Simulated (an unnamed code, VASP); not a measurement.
**BiH2 in VASP and in the unnamed code**

```
Bi H
1.0
     3.29597    0.00000    0.00000
    -1.64798    2.85439    0.00000
     0.00000    0.00000    8.48844
Bi H
1 2
Direct
  0.00000 0.00000 0.50000
  0.00000 0.00000 0.04421
  0.00000 0.00000 0.95579
```

Alike in both runs: functional PBE; k mesh 18 × 18 × 6; occupations gaussian, width 0.1 eV; no spin polarisation.

The unnamed code relaxed the structure, and its values are those at the end. VASP's run is a single point on that final structure, the one shown.

|  | VASP | unnamed code |
| --- | --- | --- |
| version | VASP 6.6.1 | unnamed code |
| potentials or method | VASP PAW PBE potentials, release 64 (Bi_d, H) | scalar-relativistic, plane waves, PAW |
| plane-wave cutoff (eV) | 520 | 420 |
| valence electrons in the cell | 17 | 17 |

```tsv
	VASP	unnamed code	unnamed code less VASP
gap on the k mesh at the Fermi level (eV)	none	none	-
pressure (GPa)	-0.1	0.0	+0.10
rms of the force components (eV/Å)	0.004	0.002	-0.0023
```

A gap of «none» marks a metal or a gap that the smearing closes. The functional is the same, so the differences come from potentials, cutoffs and numerics.

Neither program's run includes spin-orbit coupling.

Cost of the runs:

- unnamed code: 45 s of wall time on 1 thread of an AMD EPYC 9R14 (Zen 4), started by `dft run input.yaml --threads 1 --pin off --max-ram 2048MiB --backend cpu --events-out ev --progress --plain --runs-dir out`.

Each run was timed once on a host shared with other jobs, which can slow it. The unnamed code's time covers its whole relaxation, of 11 steps. The unnamed code was a development build. These times show the scale of the cost.
